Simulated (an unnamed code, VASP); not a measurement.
# In3Pt2: VASP beside the unnamed code

The input INCAR:

```
PREC = Accurate
ENCUT = 520
EDIFF = 1E-7
ISMEAR = 1
SIGMA = 0.15
LREAL = False
LASPH = True
NELM = 100
ALGO = Normal
ISIF = 2
LWAVE = False
LCHARG = False
NBANDS = 38
```

Contents of KPOINTS:

```
regular mesh
0
Gamma
  7 7 5
```

File POSCAR:

```
In3Pt2
1.0
    4.5722600000      0.0000000000      0.0000000000
   -2.2861300000      3.9596900000      0.0000000000
    0.0000000000      0.0000000000      5.5763800000
In Pt
3 2
Direct
    0.0000000000      0.0000000000      0.0000000000
    0.6666666667      0.3333333333      0.3496700000
    0.3333333333      0.6666666667      0.6503300000
    0.6666666667      0.3333333333      0.8371700000
    0.3333333333      0.6666666667      0.1448972192
```

Input for the unnamed code:

```yaml
crystal:
  lattice:
    - [4.57226, 0.0, 0.0]
    - [-2.28613, 3.95969, 0.0]
    - [0.0, 0.0, 5.57638]
  atoms:
    - { symbol: In, position: [0.0, 0.0, 0.0] }
    - { symbol: In, position: [0.6666666666666666, 0.3333333333333333, 0.34967] }
    - { symbol: In, position: [0.3333333333333333, 0.6666666666666666, 0.65033] }
    - { symbol: Pt, position: [0.6666666666666666, 0.3333333333333333, 0.83717] }
    - { symbol: Pt, position: [0.3333333333333333, 0.6666666666666666, 0.14489721923541796] }
basis:
  ecutwfc: 489.804952427784
kpoints:
  mp_grid:
    grid: [7, 7, 5]
hamiltonian:
  xc: lda
  pseudopotentials:
    kind: paw
scf:
  occupations:
    method: cold
    width: 0.15
output:
  forces: true
```

Alike in both runs: task single point; functional LDA; k mesh 7 × 7 × 5; no spin polarisation.

```csv
,VASP,unnamed code
version,VASP 6.6.1,unnamed code
potentials or method,"VASP PAW LDA potentials, release 64 (In_d, Pt), cutoff 520 eV","plane waves, PAW"
occupations,"methfessel-paxton of order 1, width 0.15 eV","cold, width 0.15 eV"
valence electrons in the cell,59,75
```

VASP gave:

* rms of the force components (eV/Å): 0.203

Question: What did the unnamed code give for the same quantities?

Answer: rms of the force components (eV/Å): 0.199.

LDA's correlation is that of Perdew and Zunger in VASP and of Perdew and Wang (1992) in the unnamed code. Atom by atom the forces differ by 0.005 eV/Å (rms over components). VASP's potentials hold 59 valence electrons a cell and the unnamed code's 75, so a difference there can come from the potentials and not from the codes.

Spin-orbit coupling is off throughout.
